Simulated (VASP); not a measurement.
# Ti (P6_3/mmc) in VASP: notebook

Runs on Ti. Level: revPBE. Tasks: single point.

All numbers are computed with VASP 6.6.1; they aren't measurements. Logs are shortened: lines on timing, memory, paths and dates and some standing lists are left out, and cuts for length are marked.

## (1) The cell of the first run

The structure is hexagonal, space group P6_3/mmc (No. 194). Conventional cell: a = 3.037 Å, b = 3.037 Å, c = 4.805 Å, α = 90.00°, β = 90.00°, γ = 120.00°. Within 3.9 Å of Ti (site symmetry -6m2) lie 12 Ti at 2.97 to 3.04 Å.

## (2) Single point, revPBE, collinear spin (19.19 Å³/atom)

Input file INCAR:

```
ALGO = Normal
EDIFF = 1E-7
ENCUT = 520
GGA = RE
ISIF = 2
ISMEAR = -1
ISPIN = 2
LASPH = T
LCHARG = T
LELF = T
LMAXMIX = 4
LORBIT = 11
LREAL = F
LVHAR = T
LWAVE = F
MAGMOM = 1 1
NBANDS = 23
NELM = 150
PREC = Accurate
SIGMA = 0.05
```

Input file KPOINTS:

```
k-points
0
Gamma
  20 20 11
```

Input file POSCAR:

```
Ti
1.0
    3.0367287683      0.0000000000      0.0000000000
   -1.5183643842      2.6298842578      0.0000000000
    0.0000000000      0.0000000000      4.8049081072
Ti
2
Direct
    0.3333333333      0.6666666667      0.2500000000
    0.6666666667      0.3333333333      0.7500000000
```

Potentials or basis: VASP PAW PBE potentials, release 64 (Ti_sv).

On the command line:

```console
$ cat potpaw_PBE.64/Ti_sv/POTCAR > POTCAR
$ mpirun -np 1 vasp_std > vasp.out
```

OUTCAR:

```text
EDIFF = 1E-7
   ENCUT = 520
   GGA = RE
   ISIF = 2
   ISMEAR = -1
   ISPIN = 2
   LASPH = T
   LORBIT = 11
   LREAL = F
   NELM = 150
   PREC = Accurate

 ion  position               nearest neighbor table
   1  0.333  0.667  0.250-
   2  0.667  0.333  0.750-

  LATTYP: Found a hexagonal cell.
 ALAT       =     3.0367287683
 C/A-ratio  =     1.5822644937

  Lattice vectors:

 A1 = (   3.0367287683,   0.0000000000,   0.0000000000)
 A2 = (  -1.5183643842,   2.6298842578,   0.0000000000)
 A3 = (   0.0000000000,   0.0000000000,   4.8049081072)

Analysis of symmetry for initial positions (statically):
=====================================================================
 Subroutine PRICEL returns:
 Original cell was already a primitive cell.

 Routine SETGRP: Setting up the symmetry group for a
 hexagonal supercell.

 Subroutine GETGRP returns: Found 24 space group operations
 (whereof 12 operations were pure point group operations)
 out of a pool of 24 trial point group operations.

The static configuration has the point symmetry D_3d.
 The point group associated with its full space group is D_6h.

Analysis of symmetry for dynamics (positions and initial velocities):
=====================================================================
 Subroutine PRICEL returns:
 Original cell was already a primitive cell.

 Routine SETGRP: Setting up the symmetry group for a
 hexagonal supercell.

 Subroutine GETGRP returns: Found 24 space group operations
 (whereof 12 operations were pure point group operations)
 out of a pool of 24 trial point group operations.

The dynamic configuration has the point symmetry D_3d.
 The point group associated with its full space group is D_6h.

Analysis of structural, dynamic, and magnetic symmetry:
=====================================================================
 Subroutine PRICEL returns:
 Original cell was already a primitive cell.

 Routine SETGRP: Setting up the symmetry group for a
 hexagonal supercell.

 Subroutine GETGRP returns: Found 24 space group operations
 (whereof 12 operations were pure point group operations)
 out of a pool of 24 trial point group operations.

The overall configuration has the point symmetry D_3d.
 The point group associated with its full space group is D_6h.

 Subroutine INISYM returns: Found 24 space group operations
 (whereof 12 operations are pure point group operations),
 and found     1 'primitive' translations

[... 117 lines left out ...]
  Thomas-Fermi vector in A             =   2.523027
   LORBIT       =     11    0 simple, 1 ext, 2 COOP (PROOUT), +10 PAW based schemes
   GGA     = RE    functional components
   LHFCALC =     F    Hartree Fock is set to
   AEXX    =    0.0000 exact exchange contribution
   IVDW    =     0    specifies the selected vdW correction
   LEPSILON=     F    determine dielectric tensor
   LRPA    =     F    only Hartree local field effects (RPA)
 spin polarized calculation
  energy-cutoff  :      520.00
  volume of cell :       38.37
 maximum number of plane-waves:      1085
 NGX is ok and might be reduce to    24

 number of electron      23.9999995 magnetization       0.0003584

 number of electron      23.9999995 magnetization      -0.0000127

 Free energy of the ion-electron system (eV)
  ---------------------------------------------------
  ext. energy  EPLUGINS =         0.00000000
  ---------------------------------------------------
  free energy    TOTEN  =       -14.97697573 eV

  energy without entropy =      -14.95797601  energy(sigma->0) =      -14.96747587

 E-fermi :   7.4128     XC(G=0): -10.9563

 val. band max:        7.4126005938   @ k =   0.3500   0.2500   0.2727
 cond. band min:       7.4136757222   @ k =   0.0000   0.0000   0.2727
 fundamental gap:      0.0010751284
 Fermi energy:         7.4128104310

 spin component 1

 k-point     1 :       0.0000    0.0000    0.0000
  band No.  band energies     occupation
      1     -49.7325      1.00000
      2     -49.6426      1.00000
      3     -26.1686      1.00000
      4     -25.6986      1.00000
      5     -25.6986      1.00000
      6     -25.6611      1.00000
[... 613 lines left out ...]
     22      16.4490      0.00000
     23      18.4107      0.00000

 [... further k-points ...]

 spin component 2

 k-point     1 :       0.0000    0.0000    0.0000
  band No.  band energies     occupation
      1     -49.7325      1.00000
      2     -49.6426      1.00000
      3     -26.1686      1.00000
      4     -25.6986      1.00000
      5     -25.6986      1.00000
      6     -25.6611      1.00000
[... 613 lines left out ...]
     22      16.4489      0.00000
     23      18.4107      0.00000

 [... further k-points ...]

------------------------ aborting loop because EDIFF is reached ----------------------------------------

  FORCE on cell =-STRESS in cart. coord.  units (eV):
  Direction    XX          YY          ZZ          XY          YZ          ZX
  --------------------------------------------------------------------------------------
  -------------------------------------------------------------------------------------
  Total       -1.7495198     -1.7495198     -1.7625099      0.0000000      0.0000000     -0.0000000
  in kB      -73.0468900    -73.0468900    -73.5892571      0.0000000      0.0000000     -0.0000000
  external PRESSURE =     -73.2276790 kB  Pullay stress =       0.0000000 kB

 VOLUME and BASIS-vectors are now :
 -----------------------------------------------------------------------------
  energy-cutoff  :      520.00
  volume of cell :       38.37
      direct lattice vectors                 reciprocal lattice vectors
     3.036728768  0.000000000  0.000000000     0.329301718  0.190122435  0.000000000
    -1.518364384  2.629884258  0.000000000     0.000000000  0.380244871  0.000000000
     0.000000000  0.000000000  4.804908107     0.000000000  0.000000000  0.208120525

 POSITION                                       TOTAL-FORCE (eV/Angst)
 -----------------------------------------------------------------------------------
     -0.00000      1.75326      1.20123         0.000000     -0.000000      0.000000
      1.51836      0.87663      3.60368        -0.000000      0.000000      0.000000
 -----------------------------------------------------------------------------------
    total drift:                               -0.000000      0.000000     -0.000000

  FREE ENERGIE OF THE ION-ELECTRON SYSTEM (eV)
  ---------------------------------------------------
  free  energy   TOTEN  =       -14.9769757336 eV

  energy  without entropy=      -14.9579760100  energy(sigma->0) =      -14.96747587

 total charge

# of ion       s       p       d       tot
------------------------------------------
    1        2.228   6.102   1.807  10.137
    2        2.228   6.102   1.807  10.137
--------------------------------------------------
tot          4.456  12.204   3.614  20.274

 magnetization (x)

# of ion       s       p       d       tot
------------------------------------------
    1        0.000  -0.000  -0.000  -0.000
    2        0.000  -0.000  -0.000  -0.000
--------------------------------------------------
tot          0.000  -0.000  -0.000  -0.000
```

OSZICAR:

```text
N       E                     dE             d eps       ncg     rms          rms(c)
DAV:   1     0.280228977378E+03    0.28023E+03   -0.12397E+04 24336   0.128E+03
DAV:   2     0.142000427651E+02   -0.26603E+03   -0.25825E+03 25031   0.389E+02
DAV:   3    -0.156593401257E+02   -0.29859E+02   -0.29406E+02 46512   0.107E+02
DAV:   4    -0.169111210366E+02   -0.12518E+01   -0.12496E+01 26457   0.226E+01
DAV:   5    -0.169460277631E+02   -0.34907E-01   -0.34905E-01 34255   0.314E+00    0.128E+01
DAV:   6    -0.149110952970E+02    0.20349E+01   -0.58379E+00 26588   0.238E+01    0.317E+00
DAV:   7    -0.149544632398E+02   -0.43368E-01   -0.45113E-01 34081   0.482E+00    0.233E+00
DAV:   8    -0.149672870558E+02   -0.12824E-01   -0.34647E-02 26552   0.163E+00    0.136E+00
DAV:   9    -0.149751078927E+02   -0.78208E-02   -0.24936E-02 26739   0.137E+00    0.441E-01
DAV:  10    -0.149767740556E+02   -0.16662E-02   -0.38809E-03 33056   0.417E-01    0.744E-02
DAV:  11    -0.149769448123E+02   -0.17076E-03   -0.21713E-04 32393   0.111E-01    0.389E-02
DAV:  12    -0.149769777027E+02   -0.32890E-04   -0.64481E-05 29845   0.574E-02    0.119E-02
DAV:  13    -0.149769754651E+02    0.22377E-05   -0.12858E-05 32359   0.263E-02    0.879E-03
DAV:  14    -0.149769749565E+02    0.50856E-06   -0.15311E-06 28851   0.108E-02    0.239E-03
DAV:  15    -0.149769754518E+02   -0.49526E-06   -0.18130E-07 25330   0.357E-03    0.736E-04
DAV:  16    -0.149769757203E+02   -0.26858E-06   -0.65803E-08 18726   0.166E-03    0.412E-04
DAV:  17    -0.149769757336E+02   -0.13282E-07   -0.32085E-08 14545   0.128E-03
   1 F= -.14976976E+02 E0= -.14967476E+02  d E =-.189997E-01  mag=    -0.0000
```

stdout:

```text
POSCAR found type information on POSCAR Ti
 POSCAR found :  1 types and       2 ions
 scaLAPACK will be used
 -----------------------------------------------------------------------------
|                                                                             |
|                                                                             |
|     You enforced a specific xc type in the INCAR file but a different       |
|     I HOPE YOU KNOW WHAT YOU ARE DOING!                                     |
|                                                                             |
 -----------------------------------------------------------------------------

 LDA part: xc-table for (Slater+PW92), standard interpolation
 POSCAR, INCAR and KPOINTS ok, starting setup
 FFT: planning ... GRIDC
 FFT: planning ... GRID_SOFT
 FFT: planning ... GRID
 WAVECAR not read
 entering main loop
```

Run time: 5.8 min. Hardware: 1 thread of Intel Xeon 8481C, shared host; peak memory 0.41 GiB.

What came out:

| Quantity | Value |
| --- | --- |
| Free energy | -14.9770 eV |
| Pressure | -7.3 GPa |
| Band gap on the k mesh | zero (filled and empty bands overlap) |
| Net moment | 0.00 μB per cell |
| Valence electrons inside the program's atomic spheres | Ti 10.14 |

Levels at points of the mesh, in eV from the Fermi level:
Spin up:
```tsv
k point	band 8	band 9	band 10	band 11	band 12	band 13	band 14	band 15	band 16	band 17
(0.00, 0.00, 0.00)	-33.04	-5.98	-2.46	0.52	0.72	0.72	0.81	1.14	1.14	1.45
(0.50, 0.00, 0.00)	-33.09	-2.23	-1.89	-1.60	-0.72	0.46	0.55	1.04	2.93	3.13
```
Spin down:
| k point | band 9 | band 10 | band 11 | band 12 | band 13 | band 14 | band 15 | band 16 |
| --- | --- | --- | --- | --- | --- | --- | --- | --- |
| (0.00, 0.00, 0.00) | -5.98 | -2.46 | 0.52 | 0.72 | 0.72 | 0.81 | 1.14 | 1.14 |
| (0.50, 0.00, 0.00) | -2.23 | -1.89 | -1.60 | -0.72 | 0.46 | 0.55 | 1.04 | 2.93 |

Caveat: the cell stands under tension; the PAW data sets were made with another functional, which shifts forces and pressure a little.

(Continued in part 2 of 2.)
